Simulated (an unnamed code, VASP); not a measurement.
Two plane-wave programs on WS2

```xyz
6
Lattice="3.1269 0.0000 0.0000 -1.5634 2.7080 0.0000 0.0000 0.0000 12.1560" Properties=species:S:1:pos:R:3 pbc="T T T"
W    -0.0161    1.7824    3.2370
W     1.5473    0.8798    9.3150
S     0.0081    1.8167    7.4561
S     1.5715    0.9141    1.3781
S     0.0081    1.8167   10.5798
S     1.5715    0.9141    4.5018
```

Change from the starting cell: all S atoms moved 0.3 Å in one direction; relaxed back.

Alike in both runs: task relaxation of cell and atoms; functional LDA; k mesh 12 × 12 × 2; occupations gaussian, width 0.05 eV; no spin polarisation.

|  | VASP | unnamed code |
| --- | --- | --- |
| version | VASP 6.6.1 | unnamed code |
| potentials or method | VASP PAW LDA potentials, release 64 (W_sv, S) | scalar-relativistic, plane waves, PAW |
| plane-wave cutoff (eV) | 600 | 420 |
| valence electrons in the cell | 52 | 52 |

|  | VASP | unnamed code | unnamed code less VASP |
| --- | --- | --- | --- |
| gap on the k mesh at the Fermi level, each at its own relaxed structure (eV) | 0.85 | 0.84 | -0.007 |
| relaxed volume (Å³/atom) | 17.19 | 17.16 | -0.030 |
| relaxed length of the cell vector where the two differ most in proportion (Å) | 3.130 | 3.127 | -0.0031 |

LDA's correlation is that of Perdew and Zunger in VASP and of Perdew and Wang (1992) in the unnamed code.

Spin-orbit coupling is off throughout.

How long it took:

- unnamed code: 40 s of wall time on 2 threads of an AMD EPYC 9R45 (Zen 5), started by `dft run input.yaml --threads 2 --pin off --max-ram 5120MiB --backend cpu --events-out ev --progress --plain --runs-dir out`.

Each run was timed once on a host shared with other jobs, which can slow it. The unnamed code's time covers its whole relaxation, of 7 steps. The unnamed code was a development build. These times show the scale of the cost.
